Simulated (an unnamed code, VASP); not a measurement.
## One calculation of NiO, two programs

```
CELL_PARAMETERS angstrom
0.00000 2.09131 2.09131
4.18262 2.09131 2.09131
4.18262 4.18262 0.00000
ATOMIC_POSITIONS crystal
Ni 0.00000 0.00000 0.00000
Ni 0.00000 0.00000 0.50000
O 0.50000 0.50000 0.00000
O 0.50000 0.50000 0.50000
```

Alike in both runs: task single point; functional PBEsol; k mesh 6 × 6 × 6; occupations gaussian, width 0.05 eV; collinear spin; Hubbard terms Ni d U = 7.2 eV.

|  | VASP | unnamed code |
| --- | --- | --- |
| version | VASP 6.6.1 | unnamed code |
| potentials or method | VASP PAW PBE potentials, release 64 (Ni_sv_GW, O) | scalar-relativistic, plane waves, PAW |
| plane-wave cutoff (eV) | 700 | 420 |
| valence electrons in the cell | 48 | 48 |

```tsv
	VASP	unnamed code	unnamed code less VASP
gap on the k mesh at the Fermi level (eV)	2.37	2.29	-0.084
least direct gap on the mesh (eV)	3.83	3.19	-0.632
pressure (GPa)	0.6	3.7	+3.19
net moment per atom (μB)	0.00	0.00	0.000
size of the moment on the site where the two differ most (μB)	1.81	1.74	-0.071
```

VASP's potentials were made for PBE, not for PBEsol. Site moments also hang on the region over which each program counts them. The programs project onto different local orbitals, so the same U acts differently, and such runs can settle in different states.

The k mesh is coarse, so the values compare programs but aren't converged.

Run times:

|  | VASP | unnamed code |
| --- | --- | --- |
| wall time | not given | 10 s |
| run on | 1 core | 4 threads |
| processor | Intel Xeon Platinum 8488C (Sapphire Rapids) | Intel Xeon at 2.5 GHz (Skylake/Cascade Lake) |
| launch command | `mpirun -np 1 vasp_std > vasp.out` | `dft run input.yaml --threads 4 --pin off --max-ram 9216MiB --backend cpu --events-out ev --progress --plain --runs-dir out` |

Each run was timed once on a shared host, so it is rough. A time includes anything else that the run computed. The unnamed code was a development build.
